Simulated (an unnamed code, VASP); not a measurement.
One calculation of CaScC4N4, two programs

```
CELL_PARAMETERS angstrom
7.63110 0.00000 0.00000
0.00000 7.63110 0.00000
0.00000 0.00000 4.04477
ATOMIC_POSITIONS crystal
Ca 0.00000 0.00000 0.00000
Sc 0.50000 0.50000 0.00000
C 0.19514 0.80486 0.00000
C 0.80486 0.19514 0.00000
C 0.19514 0.19514 0.00000
C 0.80486 0.80486 0.00000
N 0.30356 0.69644 0.00000
N 0.69644 0.30356 0.00000
N 0.30356 0.30356 0.00000
N 0.69644 0.69644 0.00000
```

Alike in both runs: task relaxation of cell and atoms; functional PBE; k mesh 2 × 2 × 4; occupations gaussian, width 0.1 eV; no spin polarisation.

|  | VASP | unnamed code |
| --- | --- | --- |
| version | VASP 6.6.1 | unnamed code |
| potentials or method | VASP PAW PBE potentials, release 64 (Ca_sv, Sc_sv, C, N) | scalar-relativistic, plane waves, PAW |
| plane-wave cutoff (eV) | 600 | 420 |
| valence electrons in the cell | 57 | 57 |

The unnamed code gave:

| Item | Value |
| --- | --- |
| gap on the k mesh at the Fermi level, each at its own relaxed structure (eV) | none |
| relaxed volume (Å³/atom) | 28.86 |
| relaxed length of the cell vector where the two differ most in proportion (Å) | 4.219 |

What did VASP give for the same quantities?

gap on the k mesh at the Fermi level, each at its own relaxed structure (eV): none; relaxed volume (Å³/atom): 27.95; relaxed length of the cell vector where the two differ most in proportion (Å): 4.095.

A gap of «none» marks a metal or a gap that the smearing closes.

The k mesh is coarse, so the values compare programs but aren't converged. Noted on VASP's run: the standard files for N, O and F lose accuracy on very short bonds; the volume moved by over 15 %.

How long it took:

- unnamed code: 36 s of wall time on 1 thread of an Intel Xeon 6975P-C (Granite Rapids), started by `dft run input.yaml --threads 1 --pin off --max-ram 2560MiB --backend cpu --events-out ev --progress --plain --runs-dir out`.

Each run was timed once on a host shared with other jobs, which can slow it. The unnamed code's time covers its whole relaxation, of 9 steps. The unnamed code was a development build. These times show the scale of the cost.
